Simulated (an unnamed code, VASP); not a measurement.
One calculation of Sn2GeN2, two programs

```
Sn Ge N
1.0
     2.71902   -1.57482    0.00168
     2.71902    1.57482    0.00168
     1.66792    0.00000   19.38169
Sn Ge N
4 2 4
Cartesian
  1.8110 0.0000 3.1212
  5.3640 0.0000 12.8137
  1.7420 0.0000 6.5713
  5.2950 0.0000 16.2639
  0.0000 0.0000 0.0000
  3.5530 0.0000 9.6925
  1.8109 0.0000 1.0075
  5.3638 0.0000 10.7000
  1.7421 0.0000 8.6851
  5.2951 0.0000 18.3776
```

Alike in both runs: task single point; functional PBE; k mesh 8 × 8 × 1; occupations gaussian, width 0.2 eV; no spin polarisation.

|  | VASP | unnamed code |
| --- | --- | --- |
| version | VASP 6.6.1 | unnamed code |
| potentials or method | VASP PAW PBE potentials, release 64 (Sn_d, Ge_d, N) | scalar-relativistic, plane waves, PAW |
| plane-wave cutoff (eV) | 520 | 420 |
| valence electrons in the cell | 104 | 104 |

|  | VASP | unnamed code | unnamed code less VASP |
| --- | --- | --- | --- |
| gap on the k mesh at the Fermi level (eV) | none | none | - |
| pressure (GPa) | 0.0 | 0.0 | -0.02 |
| traceless stress, the component that is largest in VASP (GPa) | 0.34 | 0.26 | -0.074 |
| rms of the force components (eV/Å) | 0.028 | 0.035 | +0.0064 |

Atom by atom the forces differ by 0.007 eV/Å (rms over components). A gap of «none» marks a metal or a gap that the smearing closes.

Time and hardware:

|  | VASP | unnamed code |
| --- | --- | --- |
| wall time | not given | 16 s |
| run on | 1 core | 1 thread |
| processor | Intel Xeon 6975P-C (Granite Rapids) | Intel Xeon Platinum 8259CL (Skylake/Cascade Lake) |
| launch command | `mpirun -np 1 vasp_std > vasp.out` | `dft run input.yaml --threads 1 --pin off --max-ram 2560MiB --backend cpu --events-out ev --progress --plain --runs-dir out` |

Each time is that of a single run on a shared host, so it is rough. A time includes anything else that the run computed. The unnamed code was a development build.
